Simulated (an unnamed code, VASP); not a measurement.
One calculation of Be, two programs

File POSCAR:

```
Be
1.0
    2.2645998697      0.0000000000      0.0000000000
   -1.1322999349      1.9612010165      0.0000000000
    0.0000000000      0.0000000000      3.5612588026
Be
2
Direct
    0.3333333333      0.6666666667      0.2500000000
    0.6666666667      0.3333333333      0.7500000000
```

Contents of INCAR.step1:

```
  ALGO = Normal
  EDIFF = 1E-4
  ENCUT = 520
  GGA = PE
  ISMEAR = -1
  LASPH = T
  LCHARG = F
  LREAL = F
  LWAVE = T
  NBANDS = 9
  NELM = 60
  PREC = Accurate
  SIGMA = 1.0
```

Contents of INCAR.step2:

```
  ALGO = Normal
  EDIFF = 1E-6
  ENCUT = 520
  ISIF = 2
  ISMEAR = -1
  ISTART = 1
  LASPH = T
  LCHARG = T
  LELF = T
  LMIXTAU = T
  LREAL = F
  LVHAR = T
  LWAVE = F
  METAGGA = R2SCAN
  NBANDS = 9
  NELM = 60
  PREC = Accurate
  SIGMA = 1.0
```

The input KPOINTS:

```
k-points
0
Gamma
  16 16 9
```

Input for the unnamed code:

```yaml
crystal:
  lattice:
    - [2.2645998697, 0.0, 0.0]
    - [-1.1322999349, 1.9612010165, 0.0]
    - [0.0, 0.0, 3.5612588026]
  atoms:
    - { symbol: Be, position: [0.3333333333, 0.6666666667, 0.25] }
    - { symbol: Be, position: [0.6666666667, 0.3333333333, 0.75] }
hamiltonian:
  xc: r2scan
  pseudopotentials:
    kind: paw
    paw:
      Be: "pseudopotentials/Be.paw"
basis:
  ecutwfc: 500
  fft_grid_basis: typed
kpoints:
  mp_grid: { grid: [16, 16, 9], shift: [0, 0, 0] }
magnetization:
  spin_polarized: false
scf:
  occupations: { method: fermi_dirac, width: 1.0 }
  lower_state_search: "off"
output:
  stress: true
  write_density: true
  write_potential: true
  elf: true
  volumetric_format: npy
```

Alike in both runs: task single point; functional r2SCAN; k mesh 16 × 16 × 9; occupations fermi-dirac, width 1 eV; no spin polarisation.

|  | VASP | unnamed code |
| --- | --- | --- |
| version | VASP 6.6.1 | unnamed code |
| potentials or method | VASP PAW PBE potentials, release 64 (Be) | plane waves (500 eV) with PAW, scalar-relativistic |
| plane-wave cutoff (eV) | 520 | 500 |
| valence electrons in the cell | 4 | 4 |

|  | VASP | unnamed code | unnamed code less VASP |
| --- | --- | --- | --- |
| pressure (GPa) | 5.8 | 5.6 | -0.20 |
| traceless stress, the component that is largest in VASP (GPa) | 2.51 | 2.46 | -0.047 |

VASP's potentials were made for PBE, not for r2SCAN. With one functional, cell and mesh, what is left measures potentials, basis and numerics.

Cost of the runs:

|  | unnamed code | VASP |
| --- | --- | --- |
| wall time | 2.3 s | not given |
| run on | 2 threads | 1 core |
| processor | Arm Neoverse V1 | Intel Xeon 8481C |
| launch command | `dft run input.yaml --threads 2 --pin off --max-ram 5120MiB --backend cpu --events-out ev --progress --plain --runs-dir out` | `mpirun -np 1 vasp_std > vasp.out` |

Each time is that of a single run on a shared host, so it is rough. A time includes anything else that the run computed. The unnamed code was a development build. These times show the scale of the cost.
